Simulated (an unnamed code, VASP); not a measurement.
CaSe: VASP beside the unnamed code

Contents of INCAR:

```
PREC     = Accurate       # precision mode
ENCUT    = 520            # plane-wave cutoff, eV
EDIFF    = 1E-6           # SCF threshold, eV
ISMEAR   = -1             # smearing method
SIGMA    = 0.03           # smearing width, eV
LREAL    = False          # projectors in reciprocal space
LASPH    = True           # aspherical terms in the spheres
NELM     = 100            # most SCF steps
ALGO     = Normal         # electronic algorithm
ISIF     = 2              # what is computed and relaxed
LWAVE    = False          # write WAVECAR
LCHARG   = False          # write CHGCAR
GGA      = CA             # functional
NBANDS   = 15             # bands
```

KPOINTS

```
Automatic mesh
0
Gamma
  9 9 9
```

The input POSCAR:

```
CaSe
1.0
    0.0000000000      3.0158198696      2.8811309620
    3.0158198696      0.0000000000      2.8811309620
    3.0158198696      3.0158198696      0.0000000000
Ca Se
1 1
Direct
    0.0000000000      0.0000000000      0.0000000000
    0.5000000000      0.5000000000      0.5000000000
```

Input for the unnamed code:

```yaml
crystal:
  lattice:
    - [0.0, 3.0158198696, 2.881130962]
    - [3.0158198696, 0.0, 2.881130962]
    - [3.0158198696, 3.0158198696, 0.0]
  atoms:
    - { symbol: Ca, position: [0.0, 0.0, 0.0] }
    - { symbol: Se, position: [0.5, 0.5, 0.5] }
kpoints:
  mp_grid: { grid: [9, 9, 9] }
scf:
  occupations: { method: fermi_dirac, width: 0.03 }
hamiltonian:
  xc: lda
  pseudopotentials: { kind: all_electron, lapw: { basis_error: 0.00025 } }
output:
  forces: true
  stress: true
  eigenvalues: true
```

Change from the starting cell: z stretched by -3 % at fixed volume.

Alike in both runs: task single point; functional LDA; k mesh 9 × 9 × 9; occupations fermi-dirac, width 0.03 eV; no spin polarisation.

```csv
,VASP,unnamed code
version,VASP 6.6.1,unnamed code
potentials or method,"VASP PAW LDA potentials, release 64 (Ca_sv, Se), cutoff 520 eV","all-electron LAPW, scalar-relativistic"
```

The unnamed code gave:

```
gap on the k mesh at the Fermi level (eV)                     : 1.92
pressure (GPa)                                                : -3.5
traceless stress, the component that is largest in VASP (GPa) : 2.56
```

Which values does VASP return?

gap on the k mesh at the Fermi level (eV): 1.90; pressure (GPa): -3.3; traceless stress, the component that is largest in VASP (GPa): 2.63.

LDA's correlation is that of Perdew and Zunger in VASP and of Perdew and Wang (1992) in the unnamed code. The unnamed code ran all-electron here, and VASP with PAW potentials.

Time and hardware:

- unnamed code: 16 s of wall time on 1 thread of an Arm Neoverse V1, started by `dft run input.yaml --threads 1 --pin off --max-ram 2048MiB --backend cpu --events-out ev --progress --plain --runs-dir out`.

Each run was timed once on a shared host, so it is rough. A run may also have computed things that aren't shown. The unnamed code was a development build.
